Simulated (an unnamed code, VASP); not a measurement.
## One calculation of Na, two programs

INCAR

```
  PREC = Accurate
  ENCUT = 520
  EDIFF = 1E-6
  ISMEAR = 0
  SIGMA = 0.15
  LREAL = F
  LASPH = T
  NELM = 60
  ALGO = Fast
  ISIF = 2
  LWAVE = F
  LCHARG = F
  GGA = CA
  NBANDS = 14
```

The input KPOINTS:

```
Automatic mesh
0
Gamma
  15 15 8
```

POSCAR

```
Na
1.0
    3.6691389303      0.0000000000      0.0000000000
   -1.8345694652      3.1775675237      0.0000000000
    0.0000000000      0.0000000000      5.8981745703
Na
2
Direct
    0.1400154968      0.6666666667      0.2500000000
    0.8599845032      0.3333333333      0.7500000000
```

Input for the unnamed code:

```yaml
crystal:
  lattice:
    - [3.6691389303, 0.0, 0.0]
    - [-1.8345694652, 3.1775675237, 0.0]
    - [0.0, 0.0, 5.8981745703]
  atoms:
    - { symbol: Na, position: [0.1400154968, 0.6666666667, 0.25] }
    - { symbol: Na, position: [0.8599845032, 0.3333333333, 0.75] }
basis:
  ecutwfc: 520.0
kpoints:
  mp_grid: { grid: [15, 15, 8] }
hamiltonian:
  xc: lda
  pseudopotentials: { kind: paw }
scf:
  occupations: { method: gaussian, width: 0.15 }
output:
  forces: true
  stress: true
  eigenvalues: true
```

Change from the starting cell: mode 4 frozen in at -0.700 Å, equal normal strain along x and y +0.0133.

Alike in both runs: task single point; functional LDA; k mesh 15 × 15 × 8; occupations gaussian, width 0.15 eV; no spin polarisation.

```csv
,VASP,unnamed code
version,VASP 6.6.1,unnamed code
potentials or method,"VASP PAW LDA potentials, release 64 (Na_pv)","scalar-relativistic, plane waves, PAW"
plane-wave cutoff (eV),520,520
valence electrons in the cell,14,18
```

```csv
,VASP,unnamed code,unnamed code less VASP
gap on the k mesh at the Fermi level (eV),none,none,-
pressure (GPa),-0.1,-0.1,+0.04
"traceless stress, the component that is largest in VASP (GPa)",1.16,1.16,-0.001
rms of the force components (eV/Å),0.097,0.096,-0.0004
```

LDA's correlation is that of Perdew and Zunger in VASP and of Perdew and Wang (1992) in the unnamed code. Atom by atom the forces differ by 0.000 eV/Å (rms over components). A gap of «none» marks a metal or a gap that the smearing closes. VASP's potentials hold 14 valence electrons a cell and the unnamed code's 18, so a difference there can come from the potentials and not from the codes.

Run times:

|  | unnamed code | VASP |
| --- | --- | --- |
| wall time | 47 s | not given |
| run on | 1 thread | 1 core |
| processor | Arm Neoverse N1 | Intel Xeon 6975P-C (Granite Rapids) |
| launch command | `dft run input.yaml --threads 1 --pin off --max-ram 2048MiB --backend cpu --events-out ev --progress --plain --runs-dir out` | `mpirun -np 1 vasp_std > vasp.out` |

Each run was timed once on a host shared with other jobs, which can slow it. A time includes anything else that the run computed. The unnamed code was a development build. These times show the scale of the cost.
